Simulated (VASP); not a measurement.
Here is a VASP 6.6.1 calculation.

Contents of INCAR:

```
ALGO = Normal
EDIFF = 1E-6
ENCUT = 520
ISIF = 2
ISMEAR = -1
LASPH = T
LCHARG = F
LREAL = F
LWAVE = F
NBANDS = 22
NELM = 80
PREC = Accurate
SIGMA = 0.1
```

KPOINTS

```
k-points
0
Gamma
  11 11 3
```

POSCAR

```
Na
1.0
    3.5255943715      0.0000000000      0.0000000000
   -1.7627971857      3.0532542891      0.0000000000
    0.0000000000      0.0000000000     11.4447280426
Na
4
Direct
    0.0000000000      0.0000000000      0.0000000000
    0.0000000000      0.0000000000      0.5000000000
    0.3333333333      0.6666666667      0.2500000000
    0.6666666667      0.3333333333      0.7500000000
```

Potentials or basis: VASP PAW LDA potentials, release 64 (Na_pv).

Launch:

```console
$ cat potpaw_LDA.64/Na_pv/POTCAR > POTCAR
$ mpirun -np 1 vasp_std > vasp.out
```

(1) Estimate the band gap on the k mesh.

(2) Predict the pressure.

Answers

(1) zero (bands 14 and 15 overlap by 3.80 eV).

(2) 0.9 GPa.

The LDA single point behind this (4 atoms in its input) took 1.8 min on one MPI rank of Intel Xeon 8259CL. The host was shared with other jobs, which can slow a run.
